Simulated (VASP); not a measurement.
# Si (a cell with a defect) in VASP: single point with PBE

Aim: the single point of Si (a cell with a defect) with PBE.

Program: VASP 6.6.1. These are calculated values, not measurements. Logs are shortened: lines on timing, memory, paths and dates and some standing lists are left out, and cuts for length are marked.

## Step 1: The cell of the first run

The cell holds a defect, 63 atoms: a = 10.860 Å, b = 10.860 Å, c = 10.860 Å, α = 90.00°, β = 90.00°, γ = 90.00°.

## Step 2: Single point, PBE, collinear spin

INCAR

```
SYSTEM = Si
PREC     = Accurate       ! precision mode
ENCUT    = 520            ! plane-wave cutoff, eV
EDIFF    = 1E-6           ! SCF threshold, eV
ISMEAR   = 0              ! smearing method
SIGMA    = 0.02           ! smearing width, eV
LREAL    = Auto         
LASPH    = .TRUE.         ! aspherical terms in the spheres
NELM     = 150            ! most SCF steps
ALGO     = Normal         ! electronic algorithm
ISIF     = 2              ! what is computed and relaxed
LWAVE    = .FALSE.        ! write WAVECAR
LCHARG   = .FALSE.        ! write CHGCAR
ISPIN    = 2              ! spin polarisation
MAGMOM   = 0 0 0 0 0 0 0 0 0 0 0.16 0 0 0 0 0 0 0 0 0 0 0 0 0 0 0 0 0 0.16 0 0 0 0 0 0 0 0 0 0 0 0 0 0 0 0 0 0 0 0 0 0 0 0 0 0 0 0 0 0.16 0.16 0 0 0 ! initial moments
LORBIT   = 11             ! projections on sites
GGA      = PE             ! functional
NELECT   = 253.0        
NBANDS   = 167            ! bands
```

KPOINTS

```
Automatic mesh
0
G
  1 1 1
  0 0 0
```

POSCAR

```
Si
1.0
   10.8600000000      0.0000000000      0.0000000000
    0.0000000000     10.8600000000      0.0000000000
    0.0000000000      0.0000000000     10.8600000000
Si
63
Direct
    0.4995388582     -0.0019743094     -0.0011054328
    0.6244659300      0.1243877532      0.1248315838
    0.7498565378      0.2495156538     -0.0003645488
    0.8756430018      0.3755590239      0.1243743094
    0.7488548803     -0.0012665746      0.2511131676
    0.8748604052      0.1247306630      0.3752167587
   -0.0003863720     -0.0002669429     -0.0003117864
    0.1256979742      0.1255147330      0.1243922652
    0.2509707182      0.2521799263     -0.0008946593
    0.3776345304      0.3813326888      0.1186259669
    0.4997686004      0.5107860037     -0.0108042357
    0.6241032228      0.6244201657      0.1244218232
    0.7481287293      0.7494211786     -0.0011116022
    0.8745005525      0.8743067219      0.1248601289
    0.2504043278     -0.0002889503      0.2504539595
    0.3763361878      0.1240742173      0.3758627072
    0.4987445672      0.2520762431      0.2478609576
    0.6244351750      0.3751059853      0.3755814917
    0.7498596685      0.5002663904      0.2504470534
    0.8742394107      0.6261990792      0.3758442910
    0.4969713628     -0.0052909761      0.5052655617
    0.6236465930      0.1223221915      0.6264337017
    0.7488511050      0.2488334254      0.5012147330
    0.8744925414      0.3750884899      0.6256429098
    0.7448245856     -0.0053051565      0.7530845304
    0.8742093923      0.1240731123      0.8737281768
    0.0023037753      0.5008518416     -0.0008988029
    0.1315073665      0.6275127993      0.1185739411
    0.2609078269      0.7496957643     -0.0108609576
    0.3745487109      0.8739692449      0.1244082873
    0.0001447514      0.2500203499      0.2499267956
    0.1256734807      0.3755870166      0.3744268877
    0.2509813996      0.5008559853      0.2477757827
    0.3749486188      0.6248346225      0.3752632597
    0.4999298343      0.7498074586      0.2500974217
    0.6236306630      0.8735403315      0.3776290976
   -0.0010360958     -0.0012720994      0.5012250460
    0.1252527624      0.1243766114      0.6256129834
    0.2504028545      0.2495141805      0.5001884899
    0.3745383057      0.3755323204      0.6259680479
    0.4995395948      0.5010725599      0.5019463168
    0.6153055249      0.6271895028      0.6347825046
    0.7448609576      0.7468720074      0.5051902394
    0.8724467772      0.8735124309      0.6264228361
    0.2511972376     -0.0019810313      0.7505376611
    0.3749514733      0.1247118785      0.8751295580
    0.4999264273      0.2498654696      0.7501388582
    0.6240769797      0.3755610497      0.8755297422
    0.7481393186      0.5010700737      0.7505382136
    0.8748209945      0.6248316759      0.8751354512
    0.0022473297      0.7485923573      0.2478401473
    0.1252267035      0.8743090239      0.3755835175
   -0.0003779926      0.5002802026      0.5002487109
    0.1256732044      0.6244250460      0.6259945672
    0.2511958564      0.7494197053      0.5019559853
    0.3773237569      0.8651095764      0.6348558932
    0.0022239411      0.2520718232      0.7513306630
    0.1314537753      0.3813337017      0.8724445672
    0.2609055249      0.5107629834      0.7503011050
    0.4082129834      0.6581307551      0.8418368324
    0.6152411602      0.8651381215      0.8727795580
   -0.0000236648      0.7498066298      0.7501511050
    0.1256476980      0.8739986188      0.8755225599
```

Potentials or basis: VASP PAW PBE potentials, release 64 (Si).

Launch:

```
$ cat potpaw_PBE.64/Si/POTCAR > POTCAR
$ mpirun -np 1 vasp_gam > vasp.out
```

OUTCAR:

```text
SYSTEM = Si
   PREC = Accurate
   ENCUT = 520
   EDIFF = 1E-6
   ISMEAR = 0
   LREAL = Auto
   LASPH = .TRUE.
   NELM = 150
   ISIF = 2
   ISPIN = 2
   LORBIT = 11
   GGA = PE
   NELECT = 253.0

 ion  position               nearest neighbor table
   1  0.500  0.998  0.999-  30 2.35  46 2.35  61 2.35   2 2.37
   2  0.624  0.124  0.125-   3 2.36   5 2.36  17 2.36   1 2.37
   3  0.750  0.250  1.000-  26 2.36   2 2.36  48 2.36   4 2.36
   4  0.876  0.376  0.124-  31 2.35  19 2.36   3 2.36  27 2.37
   5  0.749  0.999  0.251-   6 2.36   2 2.36  14 2.36  36 2.36
   6  0.875  0.125  0.375-  31 2.36   5 2.36  23 2.36  37 2.36
[... 43 lines left out ...]
  50  0.875  0.625  0.875-  13 2.35  49 2.35  62 2.35  27 2.35
  51  0.002  0.749  0.248-  52 2.36  14 2.36  20 2.37  28 2.38
  52  0.125  0.874  0.376-  15 2.36  37 2.36  51 2.36  55 2.37
  53  1.000  0.500  0.500-  20 2.36  24 2.36  54 2.36  32 2.36
  54  0.126  0.624  0.626-  59 2.35  55 2.35  62 2.35  53 2.36
  55  0.251  0.749  0.502-  54 2.35  34 2.35  56 2.35  52 2.37
  56  0.377  0.865  0.635-  55 2.35  45 2.35  21 2.38
  57  0.002  0.252  0.751-  24 2.36  38 2.36  26 2.37  58 2.38
  58  0.131  0.381  0.872-  27 2.35   9 2.35  57 2.38  59 2.39
  59  0.261  0.511  0.750-  40 2.35  54 2.35  58 2.39  60 2.47
  60  0.408  0.658  0.842-  29 2.47  59 2.47  11 2.47
  61  0.615  0.865  0.873-   1 2.35  13 2.35  25 2.38
  62  1.000  0.750  0.750-  44 2.35  50 2.35  63 2.35  54 2.35
  63  0.126  0.874  0.876-  29 2.35  45 2.35  62 2.35   7 2.36

  LATTYP: Found a simple cubic cell.
 ALAT       =    10.8600000000

  Lattice vectors:

 A1 = (  10.8600000000,   0.0000000000,   0.0000000000)
 A2 = (   0.0000000000,  10.8600000000,   0.0000000000)
 A3 = (   0.0000000000,   0.0000000000,  10.8600000000)

Analysis of symmetry for initial positions (statically):
=====================================================================
 Subroutine PRICEL returns:
 Original cell was already a primitive cell.

 Routine SETGRP: Setting up the symmetry group for a
 simple cubic supercell.

 Subroutine GETGRP returns: Found  1 space group operations
 (whereof  1 operations were pure point group operations)
 out of a pool of 48 trial point group operations.

The static configuration has the point symmetry C_1 .

Analysis of symmetry for dynamics (positions and initial velocities):
=====================================================================
 Subroutine PRICEL returns:
 Original cell was already a primitive cell.

 Routine SETGRP: Setting up the symmetry group for a
 simple cubic supercell.

 Subroutine GETGRP returns: Found  1 space group operations
 (whereof  1 operations were pure point group operations)
 out of a pool of 48 trial point group operations.

The dynamic configuration has the point symmetry C_1 .

Analysis of structural, dynamic, and magnetic symmetry:
=====================================================================
 Subroutine PRICEL returns:
 Original cell was already a primitive cell.

 Routine SETGRP: Setting up the symmetry group for a
 simple cubic supercell.

 Subroutine GETGRP returns: Found  1 space group operations
 (whereof  1 operations were pure point group operations)
 out of a pool of 48 trial point group operations.

The overall configuration has the point symmetry C_1 .

 Subroutine INISYM returns: Found  1 space group operations
 (whereof  1 operations are pure point group operations),
 and found     1 'primitive' translations

----------------------------------------------------------------------------------------
[... 191 lines left out ...]
   EDIFF  = 0.1E-05   stopping-criterion for ELM
   LREAL  =      T    real-space projection
   EDIFFG = 0.1E-04   stopping-criterion for IOM
   NSW    =      0    number of steps for IOM
   IBRION =     -1    ionic relax: 0-MD 1-quasi-New 2-CG
   NFREE  =      0    steps in history (QN), initial steepest desc. (CG)
   ISIF   =      2    stress and relaxation
   ISYM   =      2    0-nonsym 1-usesym 2-fastsym
   POTIM  = 0.5000    time-step for ionic-motion
   TEBEG  =    0.0;   TEEND  =   0.0 temperature during run
   PSTRESS=    0.0 pullay stress
   NELECT =     253.0000    total number of electrons
   NUPDOWN=      -1.0000    fix difference up-down
   EMIN   =  10.00;   EMAX   =-10.00  energy-range for DOS
   EFERMI =   0.00;   METHOD = LEGACY
   ISMEAR =     0;   SIGMA  =   0.02  broadening in eV -4-tet -1-fermi 0-gaus
   EFERMI_NEDOS =   21; number of points for ismear=-14 and -15
   IALGO  =     38    algorithm
   IMIX   =      4    mixing-type and parameters
     AMIX     =   0.40;   BMIX     =  1.00
     AMIX_MAG =   1.60;   BMIX_MAG =  1.00
  volume/ion in A,a.u.               =      20.33       137.20
  Fermi-wavevector in a.u.,A,eV,Ry     =   0.953422  1.801706 12.367880  0.909014
  Thomas-Fermi vector in A             =   2.082076
   LORBIT       =     11    0 simple, 1 ext, 2 COOP (PROOUT), +10 PAW based schemes
   GGA     = PE    functional components
   LHFCALC =     F    Hartree Fock is set to
   AEXX    =    0.0000 exact exchange contribution
   IVDW    =     0    specifies the selected vdW correction
   LEPSILON=     F    determine dielectric tensor
   LRPA    =     F    only Hartree local field effects (RPA)
 spin polarized calculation
 Gauss-broadening in eV      SIGMA  =   0.02
  energy-cutoff  :      520.00
  volume of cell :     1280.82
 maximum number of plane-waves:     17229
 NGX is ok and might be reduce to    84

 number of electron     252.9999986 magnetization       3.0001560

 Free energy of the ion-electron system (eV)
  ---------------------------------------------------
  ext. energy  EPLUGINS =         0.00000000
  ---------------------------------------------------
  free energy    TOTEN  =      -325.63136762 eV

  energy without entropy =     -325.63136762  energy(sigma->0) =     -325.63136762

 E-fermi :   6.3083     XC(G=0):  -9.3571

 val. band max:        6.2283270420   @ k =   0.0000   0.0000   0.0000
 cond. band min:       6.3898221117   @ k =   0.0000   0.0000   0.0000
 fundamental gap:      0.1614950696
 Fermi energy:         6.3083002986

 spin component 1

 k-point     1 :       0.0000    0.0000    0.0000
  band No.  band energies     occupation
      1      -6.2023      1.00000
      2      -5.1530      1.00000
      3      -5.1530      1.00000
      4      -5.1445      1.00000
      5      -5.1445      1.00000
      6      -5.1094      1.00000
[... 130 lines left out ...]
    137       6.8875      0.00000
    138       6.8915      0.00000
 Fermi energy:         6.3083002986

 spin component 2

 k-point     1 :       0.0000    0.0000    0.0000
  band No.  band energies     occupation
      1      -6.1673      1.00000
      2      -5.1203      1.00000
      3      -5.1203      1.00000
      4      -5.1080      1.00000
      5      -5.1080      1.00000
      6      -5.0822      1.00000
[... 130 lines left out ...]
    137       6.9337      0.00000
    138       6.9415      0.00000
 [bands above 138 left out]

------------------------ aborting loop because EDIFF is reached ----------------------------------------

  FORCE on cell =-STRESS in cart. coord.  units (eV):
  Direction    XX          YY          ZZ          XY          YZ          ZX
  --------------------------------------------------------------------------------------
  -------------------------------------------------------------------------------------
  Total       21.3963923     21.3855769     21.3947598     -2.7461719      2.7453099      2.7400549
  in kB       26.7646556     26.7511266     26.7626134     -3.4351747      3.4340965      3.4275230
  external PRESSURE =      26.7594652 kB  Pullay stress =       0.0000000 kB

 VOLUME and BASIS-vectors are now :
 -----------------------------------------------------------------------------
  energy-cutoff  :      520.00
  volume of cell :     1280.82
      direct lattice vectors                 reciprocal lattice vectors
    10.860000000  0.000000000  0.000000000     0.092081031  0.000000000  0.000000000
     0.000000000 10.860000000  0.000000000     0.000000000  0.092081031  0.000000000
     0.000000000  0.000000000 10.860000000     0.000000000  0.000000000  0.092081031

 POSITION                                       TOTAL-FORCE (eV/Angst)
 -----------------------------------------------------------------------------------
      5.42499     10.83856     10.84799         0.034069      0.022336      0.025863
      6.78170      1.35085      1.35567         0.031484     -0.014347     -0.001387
      8.14344      2.70974     10.85604        -0.001974     -0.005770      0.033806
      9.50948      4.07857      1.35071         0.023998     -0.018871      0.019073
      8.13256     10.84624      2.72709         0.021845      0.021399      0.025751
      9.50098      1.35458      4.07485        -0.006142     -0.004659      0.005447
[... 55 lines left out ...]
     10.85974      8.14290      8.14664        -0.010153     -0.004390      0.002919
      1.36453      9.49163      9.50818        -0.010323      0.058785      0.005651
 -----------------------------------------------------------------------------------
    total drift:                                0.026042      0.002427     -0.007332

  FREE ENERGIE OF THE ION-ELECTRON SYSTEM (eV)
  ---------------------------------------------------
  free  energy   TOTEN  =      -325.6313676238 eV

  energy  without entropy=     -325.6313676225  energy(sigma->0) =     -325.63136762

 total charge

# of ion       s       p       d       tot
------------------------------------------
    1        0.741   0.954   0.000   1.695
    2        0.743   0.949   0.000   1.692
    3        0.739   0.958   0.000   1.698
    4        0.740   0.954   0.000   1.694
    5        0.739   0.957   0.000   1.696
    6        0.740   0.955   0.000   1.695
[... 55 lines left out ...]
   62        0.739   0.962   0.000   1.701
   63        0.741   0.963   0.000   1.704
--------------------------------------------------
tot         46.897  59.550   0.000 106.447

 magnetization (x)

# of ion       s       p       d       tot
------------------------------------------
    1        0.001   0.015   0.000   0.016
    2        0.002   0.016   0.000   0.019
    3        0.000   0.006   0.000   0.006
    4        0.000   0.005   0.000   0.005
    5       -0.000   0.004   0.000   0.004
    6       -0.000   0.002   0.000   0.002
[... 55 lines left out ...]
   62        0.000  -0.002   0.000  -0.002
   63        0.001   0.002   0.000   0.003
--------------------------------------------------
tot          0.253   0.883   0.000   1.136
```

Wall time 13 min (1 thread of Intel Xeon (Emerald Rapids), shared host); peak memory 1.4 GiB.

What came out:

| Item | Value |
| --- | --- |
| Free energy | -325.6314 eV |
| Largest force | 0.546 eV/Å |
| Net moment | 3.00 μB per cell |
| Site moments | Si +0.02, +0.01, +0.00, +0.03, -0.00, +0.15, +0.11 (each value once) μB |
| Valence electrons inside the program's atomic spheres | Si 1.70, 1.69, 1.67, 1.68, 1.65, 1.58 (each value once) |

Forces on the atoms (eV/Å):
```
Si   0.034  0.022  0.026
Si   0.031 -0.014 -0.001
Si  -0.002 -0.006  0.034
Si   0.024 -0.019  0.019
Si   0.022  0.021  0.026
Si  -0.006 -0.005  0.005
Si  -0.006 -0.002  0.033
Si  -0.020  0.024  0.019
Si   0.014  0.000 -0.014
Si  -0.127 -0.076  0.076
Si  -0.004  0.077 -0.077
Si   0.059 -0.006  0.010
Si   0.023  0.034  0.026
Si  -0.015  0.032 -0.002
Si  -0.033 -0.001  0.005
Si  -0.054  0.022 -0.022
Si   0.113  0.008 -0.008
Si   0.032  0.001  0.014
Si  -0.002 -0.033  0.007
Si   0.020 -0.055 -0.022
Si   0.051  0.038 -0.038
Si  -0.001 -0.004  0.000
Si   0.022 -0.026 -0.021
Si  -0.015  0.002 -0.032
Si   0.038  0.038 -0.050
Si   0.021  0.023  0.054
Si  -0.001  0.015 -0.014
Si  -0.077 -0.127  0.076
Si   0.076 -0.004 -0.076
Si  -0.005  0.059  0.010
Si   0.013  0.008 -0.010
Si  -0.020 -0.019 -0.025
Si   0.014  0.015  0.001
Si   0.000  0.001  0.005
Si  -0.002 -0.005  0.013
Si   0.000  0.000  0.004
Si  -0.026  0.022 -0.022
Si   0.003 -0.016 -0.030
Si  -0.033 -0.006  0.002
Si  -0.005 -0.009 -0.059
Si   0.034 -0.025 -0.022
Si   0.057 -0.019 -0.058
Si   0.037  0.049 -0.037
Si  -0.004  0.000  0.000
Si  -0.026  0.022 -0.034
Si   0.000 -0.006 -0.001
Si  -0.002 -0.014  0.005
Si   0.058 -0.010  0.005
Si   0.023 -0.026 -0.033
Si  -0.007  0.001 -0.001
Si   0.008  0.113 -0.007
Si   0.003  0.030  0.016
Si  -0.006 -0.032  0.002
Si  -0.010 -0.006 -0.059
Si  -0.026  0.034 -0.022
Si  -0.021  0.056 -0.057
Si   0.008  0.008 -0.113
Si  -0.075 -0.076  0.127
Si   0.075  0.077  0.003
Si  -0.314 -0.317  0.315
Si   0.057  0.057  0.020
Si  -0.010 -0.004  0.003
Si  -0.010  0.059  0.006
```

Caveat: the k points lie up to 0.58 Å⁻¹ apart; the cell carries a net charge on a neutralising background, which shifts energy and pressure; the cell is charged against a uniform background, so pressure and absolute levels hang on convention.
